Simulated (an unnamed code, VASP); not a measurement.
Two plane-wave programs on InSbH2

File INCAR:

```
SYSTEM = InSbH2
PREC = Accurate
ENCUT = 400
EDIFF = 1E-6
ISMEAR = 0
SIGMA = 0.05
LREAL = .False.
LASPH = .True.
NELM = 120
ALGO = Normal
ISIF = 2
LWAVE = .False.
LCHARG = .True.
LDIPOL = .True.
IDIPOL = 3
DIPOL = 0.5 0.5 0.324
GGA = PE
IVDW = 12
LELF = .True.
LVHAR = .True.
LVACPOTAV = .True.
NBANDS = 18
GGA_COMPAT = .False.
NELMDL = -8
```

Contents of KPOINTS:

```
regular mesh
0
Gamma
  6 6 1
  0 0 0
```

Contents of POSCAR:

```
InSbH2
1.0
    4.6453219063      0.0000000000      0.0000000000
   -2.3226609532      4.0229667796      0.0000000000
    0.0000000000      0.0000000000     18.7745581424
In Sb H
1 1 2
Direct
    0.3333333333      0.6666666667      0.2543100139
    0.6666666667      0.3333333333      0.2130542817
    0.0932147891      0.5466075972      0.4141007252
   -0.0932147891      0.4533924028      0.4141007252
```

Input for the unnamed code:

```yaml
crystal:
  lattice:
    - [4.6453219063, 0.0, 0.0]
    - [-2.3226609532, 4.0229667796, 0.0]
    - [0.0, 0.0, 18.7745581424]
  atoms:
    - { symbol: In, position: [0.3333333333, 0.6666666667, 0.2543100139] }
    - { symbol: Sb, position: [0.6666666667, 0.3333333333, 0.2130542817] }
    - { symbol: H, position: [0.0932147891, 0.5466075972, 0.4141007252] }
    - { symbol: H, position: [-0.0932147891, 0.4533924028, 0.4141007252] }
basis:
  ecutwfc: 420
kpoints:
  mp_grid: { grid: [6, 6, 1] }
hamiltonian:
  xc: pbe
  pseudopotentials: { kind: paw, paw: { folder: soft_1 } }
  dispersion: d3bj
scf:
  occupations: { method: gaussian, width: 0.05 }
output:
  forces: true
  eigenvalues: true
efield:
  axis: 3
  dipole_correction: true
  ramp_width: 0.04
```

Alike in both runs: task single point; functional PBE; dispersion D3(BJ); k mesh 6 × 6 × 1; occupations gaussian, width 0.05 eV; no spin polarisation.

|  | VASP | unnamed code |
| --- | --- | --- |
| version | VASP 6.6.1 | unnamed code |
| potentials or method | VASP PAW PBE potentials, release 64 (In_d, Sb, H), cutoff 400 eV | scalar-relativistic, plane waves, PAW |
| valence electrons in the cell | 20 | 30 |

|  | VASP | unnamed code | unnamed code less VASP |
| --- | --- | --- | --- |
| gap on the k mesh at the Fermi level (eV) | 0.73 | 0.75 | +0.017 |
| least direct gap on the mesh (eV) | 0.73 | 0.75 | +0.017 |
| rms of the force components (eV/Å) | 0.040 | 0.040 | +0.0005 |

Atom by atom the forces differ by 0.002 eV/Å (rms over components). VASP's potentials hold 20 valence electrons a cell and the unnamed code's 30, so a difference there can come from the potentials and not from the codes. The unnamed code's warnings: structure snapped to symmetry.

Spin-orbit coupling is off throughout.

Time and hardware:

|  | unnamed code | VASP |
| --- | --- | --- |
| wall time | 7.2 s | not given |
| run on | 1 thread | 1 core |
| processor | Intel Xeon Platinum 8488C (Sapphire Rapids) | Intel Xeon 8259CL |
| launch command | `dft run input.yaml --threads 1 --pin off --max-ram 3072MiB --backend cpu --events-out ev --progress --plain --runs-dir out` | `mpirun -np 1 vasp_std > vasp.out` |

Each time is that of a single run on a shared host, so it is rough. A time includes anything else that the run computed. The unnamed code was a development build.
